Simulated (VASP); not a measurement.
# GaP (F-43m) in VASP: further runs

The runs below take GaP through single point, with PBE.

Program: VASP 6.6.1. These are calculated values, not measurements. Logs are shortened: lines on timing, memory, paths and dates and some standing lists are left out, and cuts for length are marked.

## Step 1: The cell of the first run

The structure is cubic, space group F-43m (No. 216). Conventional cell: a = 5.506 Å, b = 5.506 Å, c = 5.506 Å, α = 90.00°, β = 90.00°, γ = 90.00°. Ga (site symmetry -43m) has 4 P at 2.38 Å within 3.1 Å. Within 3.1 Å of P (site symmetry -43m) lie 4 Ga at 2.38 Å.

## Step 2: Single point, PBE

INCAR

```
  PREC = Accurate
  ENCUT = 500
  EDIFF = 1E-6
  ISMEAR = 0
  SIGMA = 0.02
  LREAL = False
  LASPH = True
  NELM = 120
  ALGO = Normal
  ISIF = 2
  LWAVE = False
  LCHARG = False
  GGA = PE
  NBANDS = 16
  GGA_COMPAT = False
```

KPOINTS

```
Automatic mesh
0
Gamma
  8 8 8
```

POSCAR

```
GaP
1.0
    0.0000000000      2.7530176874      2.7530176874
    2.7530176874      0.0000000000      2.7530176874
    2.7530176874      2.7530176874      0.0000000000
Ga P
1 1
Direct
    0.0000000000      0.0000000000      0.0000000000
    0.2500000000      0.2500000000      0.2500000000
```

Potentials or basis: VASP PAW PBE potentials, release 64 (Ga_d, P).

The run is started by

```console
$ cat potpaw_PBE.64/Ga_d/POTCAR potpaw_PBE.64/P/POTCAR > POTCAR
$ mpirun -np 1 vasp_std > vasp.out
```

OUTCAR:

```text
PREC = Accurate
   ENCUT = 500
   EDIFF = 1E-6
   ISMEAR = 0
   LREAL = False
   LASPH = True
   NELM = 120
   ISIF = 2
   GGA = PE

 ion  position               nearest neighbor table
   1  0.000  0.000  0.000-   2 2.38   2 2.38   2 2.38   2 2.38
   2  0.250  0.250  0.250-   1 2.38   1 2.38   1 2.38   1 2.38

  LATTYP: Found a face centered cubic cell.
 ALAT       =     5.5060353748

  Lattice vectors:

 A1 = (   0.0000000000,   2.7530176874,   2.7530176874)
 A2 = (   2.7530176874,   0.0000000000,   2.7530176874)
 A3 = (   2.7530176874,   2.7530176874,   0.0000000000)

Analysis of symmetry for initial positions (statically):
=====================================================================
 Subroutine PRICEL returns:
 Original cell was already a primitive cell.

 Routine SETGRP: Setting up the symmetry group for a
 face centered cubic supercell.

 Subroutine GETGRP returns: Found 24 space group operations
 (whereof 24 operations were pure point group operations)
 out of a pool of 48 trial point group operations.

The static configuration has the point symmetry T_d .

Analysis of symmetry for dynamics (positions and initial velocities):
=====================================================================
 Subroutine PRICEL returns:
 Original cell was already a primitive cell.

 Routine SETGRP: Setting up the symmetry group for a
 face centered cubic supercell.

 Subroutine GETGRP returns: Found 24 space group operations
 (whereof 24 operations were pure point group operations)
 out of a pool of 48 trial point group operations.

The dynamic configuration has the point symmetry T_d .

 Subroutine INISYM returns: Found 24 space group operations
 (whereof 24 operations are pure point group operations),
 and found     1 'primitive' translations

----------------------------------------------------------------------------------------

                                     Primitive cell

  volume of cell :      41.7308

  direct lattice vectors                    reciprocal lattice vectors
     0.000000000  2.753017687  2.753017687    -0.181618884  0.181618884  0.181618884
     2.753017687  0.000000000  2.753017687     0.181618884 -0.181618884  0.181618884
     2.753017687  2.753017687  0.000000000     0.181618884  0.181618884 -0.181618884

  length of vectors
     3.893354951  3.893354951  3.893354951     0.314573135  0.314573135  0.314573135

  position of ions in fractional coordinates (direct lattice)
     0.000000000  0.000000000  0.000000000
     0.250000000  0.250000000  0.250000000

  ion indices of the primitive-cell ions
   primitive index   ion index
                 1           1
                 2           2

----------------------------------------------------------------------------------------

 KPOINTS: Automatic mesh

Automatic generation of k-mesh.
 Grid dimensions read from file:
 generate k-points for:    8    8    8

 Generating k-lattice:

  Cartesian coordinates                     Fractional coordinates (reciprocal lattice)
    -0.022702360  0.022702360  0.022702360     0.125000000  0.000000000  0.000000000
     0.022702360 -0.022702360  0.022702360     0.000000000  0.125000000  0.000000000
     0.022702360  0.022702360 -0.022702360     0.000000000  0.000000000  0.125000000

  Length of vectors
     0.039321642  0.039321642  0.039321642

  Shift w.r.t. Gamma in fractional coordinates (k-lattice)
     0.000000000  0.000000000  0.000000000

 Subroutine IBZKPT returns following result:
 ===========================================

 Found     29 irreducible k-points:

 Following reciprocal coordinates:
            Coordinates               Weight
  0.000000  0.000000  0.000000      1.000000
  0.125000  0.000000  0.000000      8.000000
  0.250000  0.000000  0.000000      8.000000
  0.375000  0.000000  0.000000      8.000000
  0.500000  0.000000  0.000000      4.000000
  0.125000  0.125000  0.000000      6.000000
[... 16 lines left out ...]
  0.500000  0.250000  0.125000     48.000000
 -0.375000  0.250000  0.125000     24.000000
 [... further k-points ...]
   k-points           NKPTS =     29   k-points in BZ     NKDIM =     29   number of bands    NBANDS=     16
   number of dos      NEDOS =    301   number of ions     NIONS =      2
   total plane-waves  NPLWV =  21952
   dimension x,y,z NGX =    28 NGY =   28 NGZ =   28
   dimension x,y,z NGXF=    56 NGYF=   56 NGZF=   56
   ions per type =               1   1
   NGX,Y,Z   is equivalent  to a cutoff of  11.96, 11.96, 11.96 a.u.
   NGXF,Y,Z  is equivalent  to a cutoff of  23.91, 23.91, 23.91 a.u.
 SYSTEM =  unknown system
   PREC   = accura    normal or accurate (medium, high low for compatibility)
   ISTART =      0    job   : 0-new  1-cont  2-samecut
   ICHARG =      2    charge: 1-file 2-atom 10-const
   ISPIN  =      1    spin polarized calculation?
   LNONCOLLINEAR =      F non collinear calculations
   LSORBIT =      F    spin-orbit coupling
   LASPH  =      T    aspherical Exc in radial PAW
   ENCUT  =  500.0 eV  36.75 Ry    6.06 a.u.   7.10  7.10  7.10*2*pi/ulx,y,z
   NELM   =    120;   NELMIN=  2; NELMDL= -5     # of ELM steps
   EDIFF  = 0.1E-05   stopping-criterion for ELM
   LREAL  =      F    real-space projection
   EDIFFG = 0.1E-04   stopping-criterion for IOM
   NSW    =      0    number of steps for IOM
   IBRION =     -1    ionic relax: 0-MD 1-quasi-New 2-CG
   NFREE  =      0    steps in history (QN), initial steepest desc. (CG)
   ISIF   =      2    stress and relaxation
   ISYM   =      2    0-nonsym 1-usesym 2-fastsym
   POTIM  = 0.5000    time-step for ionic-motion
   TEBEG  =    0.0;   TEEND  =   0.0 temperature during run
   PSTRESS=    0.0 pullay stress
   NELECT =      18.0000    total number of electrons
   NUPDOWN=      -1.0000    fix difference up-down
   EMIN   =  10.00;   EMAX   =-10.00  energy-range for DOS
   EFERMI =   0.00;   METHOD = LEGACY
   ISMEAR =     0;   SIGMA  =   0.02  broadening in eV -4-tet -1-fermi 0-gaus
   EFERMI_NEDOS =   21; number of points for ismear=-14 and -15
   IALGO  =     38    algorithm
   IMIX   =      4    mixing-type and parameters
     AMIX     =   0.40;   BMIX     =  1.00
     AMIX_MAG =   1.60;   BMIX_MAG =  1.00
  volume/ion in A,a.u.               =      20.87       140.81
  Fermi-wavevector in a.u.,A,eV,Ry     =   1.236934  2.337467 20.817005  1.530007
  Thomas-Fermi vector in A             =   2.371522
   LORBIT       =      0    0 simple, 1 ext, 2 COOP (PROOUT), +10 PAW based schemes
   GGA     = PE    functional components
   LHFCALC =     F    Hartree Fock is set to
   AEXX    =    0.0000 exact exchange contribution
   IVDW    =     0    specifies the selected vdW correction
   LEPSILON=     F    determine dielectric tensor
   LRPA    =     F    only Hartree local field effects (RPA)
 non-spin polarized calculation
 Gauss-broadening in eV      SIGMA  =   0.02
  energy-cutoff  :      500.00
  volume of cell :       41.73
 maximum number of plane-waves:      1068
   NGX = 15   NGY = 15   NGZ = 15

 number of electron      18.0000009 magnetization

 Free energy of the ion-electron system (eV)
  ---------------------------------------------------
  ext. energy  EPLUGINS =         0.00000000
  ---------------------------------------------------
  free energy    TOTEN  =        -9.12545956 eV

  energy without entropy =       -9.12545956  energy(sigma->0) =       -9.12545956

 E-fermi :   4.5067     XC(G=0):  -9.6951

 val. band max:        4.3468402443   @ k =   0.0000   0.0000   0.0000
 cond. band min:       5.9225676819   @ k =   0.0000   0.0000   0.0000
 fundamental gap:      1.5757274376
 Fermi energy:         4.5066954319

 k-point     1 :       0.0000    0.0000    0.0000
  band No.  band energies     occupation
      1     -10.1561      2.00000
      2     -10.1561      2.00000
      3     -10.1561      2.00000
      4     -10.0654      2.00000
      5     -10.0654      2.00000
      6      -7.9204      2.00000
[... 8 lines left out ...]
     15      14.0917      0.00000
     16      14.0917      0.00000

 k-point     2 :       0.1250    0.0000    0.0000
  band No.  band energies     occupation
      1     -10.1679      2.00000
      2     -10.1519      2.00000
      3     -10.1519      2.00000
      4     -10.0654      2.00000
      5     -10.0654      2.00000
      6      -7.7261      2.00000
[... 8 lines left out ...]
     15      13.4861      0.00000
     16      13.9047      0.00000

 k-point     3 :       0.2500    0.0000    0.0000
  band No.  band energies     occupation
      1     -10.1943      2.00000
      2     -10.1428      2.00000
      3     -10.1428      2.00000
      4     -10.0642      2.00000
      5     -10.0642      2.00000
      6      -7.1758      2.00000
[... 8 lines left out ...]
     15      13.3021      0.00000
     16      14.1920      0.00000

 k-point     4 :       0.3750    0.0000    0.0000
  band No.  band energies     occupation
      1     -10.2185      2.00000
      2     -10.1358      2.00000
      3     -10.1358      2.00000
      4     -10.0609      2.00000
      5     -10.0609      2.00000
      6      -6.4131      2.00000
[... 8 lines left out ...]
     15      14.4573      0.00000
     16      14.4573      0.00000
[... 324 lines left out ...]
 k-point    22 :       0.3750    0.2500    0.1250
  band No.  band energies     occupation
      1     -10.2155      2.00000
      2     -10.1320      2.00000
      3     -10.1284      2.00000
      4     -10.0748      2.00000
      5     -10.0572      2.00000
      6      -6.7072      2.00000
[... 8 lines left out ...]
     15      15.3484      0.00000
     16      16.5744      0.00000

 k-point    23 :       0.5000    0.2500    0.1250
  band No.  band energies     occupation
      1     -10.2294      2.00000
      2     -10.1286      2.00000
      3     -10.1202      2.00000
      4     -10.0730      2.00000
      5     -10.0573      2.00000
      6      -5.9901      2.00000
[... 8 lines left out ...]
     15      15.7255      0.00000
     16      17.0433      0.00000

 k-point    24 :      -0.3750    0.2500    0.1250
  band No.  band energies     occupation
      1     -10.2345      2.00000
      2     -10.1281      2.00000
      3     -10.1173      2.00000
      4     -10.0698      2.00000
      5     -10.0588      2.00000
      6      -5.5641      2.00000
[... 8 lines left out ...]
     15      16.2399      0.00000
     16      16.6809      0.00000

 [... further k-points ...]
[... 5 lines left out ...]
  --------------------------------------------------------------------------------------
  -------------------------------------------------------------------------------------
  Total       -0.0198069     -0.0198069     -0.0198069      0.0000000      0.0000000      0.0000000
  in kB       -0.7604503     -0.7604503     -0.7604503      0.0000000      0.0000000      0.0000000
  external PRESSURE =      -0.7604503 kB  Pullay stress =       0.0000000 kB

 VOLUME and BASIS-vectors are now :
 -----------------------------------------------------------------------------
  energy-cutoff  :      500.00
  volume of cell :       41.73
      direct lattice vectors                 reciprocal lattice vectors
     0.000000000  2.753017687  2.753017687    -0.181618884  0.181618884  0.181618884
     2.753017687  0.000000000  2.753017687     0.181618884 -0.181618884  0.181618884
     2.753017687  2.753017687  0.000000000     0.181618884  0.181618884 -0.181618884

 POSITION                                       TOTAL-FORCE (eV/Angst)
 -----------------------------------------------------------------------------------
      0.00000      0.00000      0.00000        -0.000000     -0.000000     -0.000000
      1.37651      1.37651      1.37651         0.000000      0.000000      0.000000
 -----------------------------------------------------------------------------------
    total drift:                                0.000001      0.000001      0.000001

  FREE ENERGIE OF THE ION-ELECTRON SYSTEM (eV)
  ---------------------------------------------------
  free  energy   TOTEN  =        -9.1254595561 eV

  energy  without entropy=       -9.1254595561  energy(sigma->0) =       -9.12545956
```

Wall time 14 s (1 thread of Intel Xeon 8481C, shared host); peak memory 0.16 GiB.

Results:

| Item | Value |
| --- | --- |
| Free energy | -9.1255 eV |
| Pressure | -0.1 GPa |
| Band gap on the k mesh | 1.58 eV |

Levels at points of the mesh, in eV from the valence-band top:
```tsv
k point	band 5	band 6	band 7	band 8	band 9	band 10	band 11	band 12	band 13	band 14
(0.00, 0.00, 0.00)	-14.41	-12.27	0.00	0.00	0.00	1.58	3.90	3.90	3.90	8.68
(0.50, 0.00, 0.00)	-14.41	-10.30	-6.46	-1.07	-1.07	1.58	4.73	4.73	8.22	10.68
(0.50, 0.50, 0.00)	-14.39	-9.44	-6.61	-2.58	-2.58	1.72	1.85	10.37	10.37	10.92
```

A k mesh can miss the band edges.

## Step 3: Single point, PBE

INCAR

```
PREC = Accurate
ENCUT = 500
EDIFF = 1E-6
ISMEAR = 0
SIGMA = 0.02
LREAL = F
LASPH = T
NELM = 120
ALGO = Normal
ISIF = 2
LWAVE = F
LCHARG = T
GGA = PE
LELF = T
LVHAR = T
NBANDS = 16
GGA_COMPAT = F
```

KPOINTS

```
regular mesh
0
Gamma
  10 10 10
```

POSCAR is that of step 2.

Potentials or basis: VASP PAW PBE potentials, release 64 (Ga_d, P).

The run is started by

```console
$ cat potpaw_PBE.64/Ga_d/POTCAR potpaw_PBE.64/P/POTCAR > POTCAR
$ mpirun -np 1 vasp_std > vasp.out
```

Wall time 23 s (1 thread of Intel Xeon 8481C, shared host); peak memory 0.17 GiB.

The run converged. Its results:

- Free energy: -9.1275 eV
- Pressure: -0.1 GPa
- Band gap on the k mesh: 1.58 eV

Levels at points of the mesh, in eV from the valence-band top:
| k point | band 5 | band 6 | band 7 | band 8 | band 9 | band 10 | band 11 | band 12 | band 13 | band 14 |
| --- | --- | --- | --- | --- | --- | --- | --- | --- | --- | --- |
| (0.00, 0.00, 0.00) | -14.41 | -12.27 | 0.00 | 0.00 | 0.00 | 1.58 | 3.90 | 3.90 | 3.90 | 8.68 |
| (0.50, 0.00, 0.00) | -14.40 | -10.30 | -6.46 | -1.07 | -1.07 | 1.58 | 4.73 | 4.73 | 8.23 | 10.68 |
| (0.50, 0.50, 0.00) | -14.39 | -9.44 | -6.61 | -2.58 | -2.58 | 1.72 | 1.85 | 10.37 | 10.37 | 10.92 |

A k mesh can miss the band edges.
